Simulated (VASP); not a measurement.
# Sn5Ge (P3m1) in VASP: a series of runs

Aim: see how the results for Sn5Ge move with the level of theory and the settings. Levels: r2SCAN, PBE. Tasks: single point, relaxation of cell and atoms.

Everything below comes from runs of VASP 6.6.1. Logs are shortened: lines on timing, memory, paths and dates and some standing lists are left out, and cuts for length are marked.

## 1. The cell of the first run

Symmetry: P3m1, No. 156, trigonal system. The conventional cell has a = 4.552 Å, b = 4.552 Å, c = 11.108 Å, α = 90.00°, β = 90.00°, γ = 120.00°. Ge (site symmetry 3m) has 4 Sn at 2.66 to 2.74 Å within 3.5 Å. Sn (site symmetry 3m) has 4 Sn at 2.81 to 2.84 Å within 3.7 Å. Sn (site symmetry 3m) has 4 Sn at 2.81 to 2.83 Å within 3.7 Å. Sn (site symmetry 3m) has 3 Ge at 2.74 Å and 1 Sn at 2.84 Å within 3.6 Å. Sn (site symmetry 3m) has 4 Sn at 2.81 to 2.83 Å within 3.7 Å. Within 3.5 Å of Sn (site symmetry 3m) lie 1 Ge at 2.66 Å and 3 Sn at 2.81 Å.

## 2. Single point, r2SCAN

POSCAR reads:

```
Sn5Ge
1.0
    4.5519137646      0.0000000000      0.0000000000
   -2.2759568823      3.9420729559      0.0000000000
    0.0000000000      0.0000000000     11.1084316649
Ge Sn
1 5
Direct
    0.0000000000      0.0000000000     -0.0008948992
    0.6666666667      0.3333333333      0.6727183720
    0.3333333333      0.6666666667      0.3280768602
    0.6666666667      0.3333333333      0.9288297058
    0.3333333333      0.6666666667      0.5828803769
    0.0000000000      0.0000000000      0.2383895844
```

INCAR.step1 reads:

```
SYSTEM = Sn5Ge
  PREC = Accurate
  ENCUT = 520
  ISMEAR = -1
  SIGMA = 0.02
  LREAL = .FALSE.
  LASPH = .TRUE.
  NELM = 80
  NBANDS = 51
  GGA = PE
  ALGO = Normal
  EDIFF = 1E-4
  LWAVE = .TRUE.
  LCHARG = .FALSE.
```

INCAR.step2 reads:

```
SYSTEM = Sn5Ge
  PREC = Accurate
  ENCUT = 520
  EDIFF = 1E-6
  ISMEAR = -1
  SIGMA = 0.02
  LREAL = .FALSE.
  LASPH = .TRUE.
  NELM = 80
  ALGO = Normal
  ISIF = 2
  LWAVE = .FALSE.
  LCHARG = .FALSE.
  METAGGA = R2SCAN
  LMIXTAU = .TRUE.
  NBANDS = 51
  ISTART = 1
```

KPOINTS reads:

```
regular mesh
0
G
  6 6 2
  0 0 0
```

Potentials or basis: VASP PAW PBE potentials, release 64 (Ge_d, Sn_d).

Run with:

```console
$ cat potpaw_PBE.64/Ge_d/POTCAR potpaw_PBE.64/Sn_d/POTCAR > POTCAR
$ cp INCAR.step1 INCAR
$ mpirun -np 1 vasp_std > vasp.out
$ cp INCAR.step2 INCAR
$ mpirun -np 1 vasp_std > vasp.out
```

OUTCAR:

```text
SYSTEM = Sn5Ge
   PREC = Accurate
   ENCUT = 520
   EDIFF = 1E-6
   ISMEAR = -1
   LREAL = .FALSE.
   LASPH = .TRUE.
   NELM = 80
   ISIF = 2
   METAGGA = R2SCAN
   ISTART = 1

 ion  position               nearest neighbor table
   1  0.000  0.000  0.999-   6 2.66   4 2.74   4 2.74   4 2.74
   2  0.667  0.333  0.673-   5 2.81   5 2.81   5 2.81   4 2.84
   3  0.333  0.667  0.328-   6 2.81   6 2.81   6 2.81   5 2.83
   4  0.667  0.333  0.929-   1 2.74   1 2.74   1 2.74   2 2.84
   5  0.333  0.667  0.583-   2 2.81   2 2.81   2 2.81   3 2.83
   6  0.000  0.000  0.238-   1 2.66   3 2.81   3 2.81   3 2.81

  LATTYP: Found a hexagonal cell.
 ALAT       =     4.5519137646
 C/A-ratio  =     2.4403871074

  Lattice vectors:

 A1 = (   4.5519137646,   0.0000000000,   0.0000000000)
 A2 = (  -2.2759568823,   3.9420729559,   0.0000000000)
 A3 = (   0.0000000000,   0.0000000000,  11.1084316649)

Analysis of symmetry for initial positions (statically):
=====================================================================
 Subroutine PRICEL returns:
 Original cell was already a primitive cell.

 Routine SETGRP: Setting up the symmetry group for a
 hexagonal supercell.

 Subroutine GETGRP returns: Found  6 space group operations
 (whereof  6 operations were pure point group operations)
 out of a pool of 24 trial point group operations.

The static configuration has the point symmetry C_3v.

Analysis of symmetry for dynamics (positions and initial velocities):
=====================================================================
 Subroutine PRICEL returns:
 Original cell was already a primitive cell.

 Routine SETGRP: Setting up the symmetry group for a
 hexagonal supercell.

 Subroutine GETGRP returns: Found  6 space group operations
 (whereof  6 operations were pure point group operations)
 out of a pool of 24 trial point group operations.

The dynamic configuration has the point symmetry C_3v.

 Subroutine INISYM returns: Found  6 space group operations
 (whereof  6 operations are pure point group operations),
 and found     1 'primitive' translations

----------------------------------------------------------------------------------------
[... 87 lines left out ...]
   LASPH  =      T    aspherical Exc in radial PAW
   ENCUT  =  520.0 eV  38.22 Ry    6.18 a.u.   8.46  8.46 20.65*2*pi/ulx,y,z
   NELM   =     80;   NELMIN=  2; NELMDL=  0     # of ELM steps
   EDIFF  = 0.1E-05   stopping-criterion for ELM
   LREAL  =      F    real-space projection
   EDIFFG = 0.1E-04   stopping-criterion for IOM
   NSW    =      0    number of steps for IOM
   IBRION =     -1    ionic relax: 0-MD 1-quasi-New 2-CG
   NFREE  =      0    steps in history (QN), initial steepest desc. (CG)
   ISIF   =      2    stress and relaxation
   ISYM   =      2    0-nonsym 1-usesym 2-fastsym
   POTIM  = 0.5000    time-step for ionic-motion
   TEBEG  =    0.0;   TEEND  =   0.0 temperature during run
   PSTRESS=    0.0 pullay stress
   NELECT =      84.0000    total number of electrons
   NUPDOWN=      -1.0000    fix difference up-down
   EMIN   =  10.00;   EMAX   =-10.00  energy-range for DOS
   EFERMI =   0.00;   METHOD = LEGACY
   ISMEAR =    -1;   SIGMA  =   0.02  broadening in eV -4-tet -1-fermi 0-gaus
   EFERMI_NEDOS =   21; number of points for ismear=-14 and -15
   IALGO  =     38    algorithm
   IMIX   =      4    mixing-type and parameters
     AMIX     =   0.40;   BMIX     =  1.00
     AMIX_MAG =   1.60;   BMIX_MAG =  1.00
  volume/ion in A,a.u.               =      33.22       224.19
  Fermi-wavevector in a.u.,A,eV,Ry     =   1.227375  2.319403 20.496505  1.506451
  Thomas-Fermi vector in A             =   2.362341
   LORBIT       =      0    0 simple, 1 ext, 2 COOP (PROOUT), +10 PAW based schemes
   METAGGA = R2SCAN    functional components
   LHFCALC =     F    Hartree Fock is set to
   AEXX    =    0.0000 exact exchange contribution
   IVDW    =     0    specifies the selected vdW correction
   LEPSILON=     F    determine dielectric tensor
   LRPA    =     F    only Hartree local field effects (RPA)
 non-spin polarized calculation
  energy-cutoff  :      520.00
  volume of cell :      199.33
 maximum number of plane-waves:      5423
 NGX is ok and might be reduce to    36
   NGX = 17   NGY = 17   NGZ = 41

 number of electron      83.9999985 magnetization

 Free energy of the ion-electron system (eV)
  ---------------------------------------------------
  ext. energy  EPLUGINS =         0.00000000
  ---------------------------------------------------
  free energy    TOTEN  =      -137.37223248 eV

  energy without entropy =     -137.37120001  energy(sigma->0) =     -137.37171625

 E-fermi :   5.1734     XC(G=0):  -9.6030

 val. band max:        5.1611322015   @ k =   0.0000   0.0000   0.0000
 cond. band min:       5.2172635204   @ k =   0.5000   0.0000   0.5000
 fundamental gap:      0.0561313189
 Fermi energy:         5.1734303323

 k-point     1 :       0.0000    0.0000    0.0000
  band No.  band energies     occupation
      1     -20.2311      2.00000
      2     -20.2311      2.00000
      3     -20.2292      2.00000
      4     -20.2109      2.00000
      5     -20.2109      2.00000
      6     -17.2354      2.00000
[... 745 lines left out ...]
     50      10.1248      0.00000
     51      10.6162      0.00000

------------------------ aborting loop because EDIFF is reached ----------------------------------------

  FORCE on cell =-STRESS in cart. coord.  units (eV):
  Direction    XX          YY          ZZ          XY          YZ          ZX
  --------------------------------------------------------------------------------------
  -------------------------------------------------------------------------------------
  Total       -0.0228966     -0.0228966     -0.0236341      0.0000000      0.0000000     -0.0000000
  in kB       -0.1840388     -0.1840388     -0.1899673      0.0000000      0.0000000     -0.0000000
  external PRESSURE =      -0.1860150 kB  Pullay stress =       0.0000000 kB

 VOLUME and BASIS-vectors are now :
 -----------------------------------------------------------------------------
  energy-cutoff  :      520.00
  volume of cell :      199.33
      direct lattice vectors                 reciprocal lattice vectors
     4.551913765  0.000000000  0.000000000     0.219687817  0.126836821  0.000000000
    -2.275956882  3.942072956  0.000000000     0.000000000  0.253673641  0.000000000
     0.000000000  0.000000000 11.108431665     0.000000000  0.000000000  0.090021709

 POSITION                                       TOTAL-FORCE (eV/Angst)
 -----------------------------------------------------------------------------------
      0.00000      0.00000     11.09849         0.000000      0.000000     -0.003019
      2.27596      1.31402      7.47285         0.000000     -0.000000      0.001746
     -0.00000      2.62805      3.64442        -0.000000     -0.000000      0.001286
      2.27596      1.31402     10.31784        -0.000000     -0.000000      0.001833
     -0.00000      2.62805      6.47489        -0.000000     -0.000000     -0.000974
      0.00000      0.00000      2.64813         0.000000     -0.000000     -0.000872
 -----------------------------------------------------------------------------------
    total drift:                                0.000008     -0.000005     -0.000974

  FREE ENERGIE OF THE ION-ELECTRON SYSTEM (eV)
  ---------------------------------------------------
  free  energy   TOTEN  =      -137.3722324843 eV

  energy  without entropy=     -137.3712000076  energy(sigma->0) =     -137.37171625
```

It took 15 min on 1 thread of Intel Xeon 8259CL, shared host; peak memory 0.42 GiB.

Results:

```yaml
Free_energy: -137.3722 eV
Pressure: 0.0 GPa
Largest_force: 0.003 eV/Å
Band_gap_on_the_k_mesh: zero (bands 42 and 43 overlap by 0.34 eV)
```

Forces in eV/Å, atoms in the order of the input:
```
Ge   0.000  0.000 -0.003
Sn   0.000  0.000  0.002
Sn   0.000  0.000  0.001
Sn   0.000  0.000  0.002
Sn   0.000  0.000 -0.001
Sn   0.000  0.000 -0.001
```

Caveat: semilocal functionals underestimate gaps, and a narrow one can read as zero; the PAW data sets were made with another functional, which shifts forces and pressure a little; spin-orbit coupling is left out, which moves the levels of the heavy elements.

(Part 1 of 2 ends here.)

The gap in the log of VASP goes by the Fermi energy; the results here count the filled bands.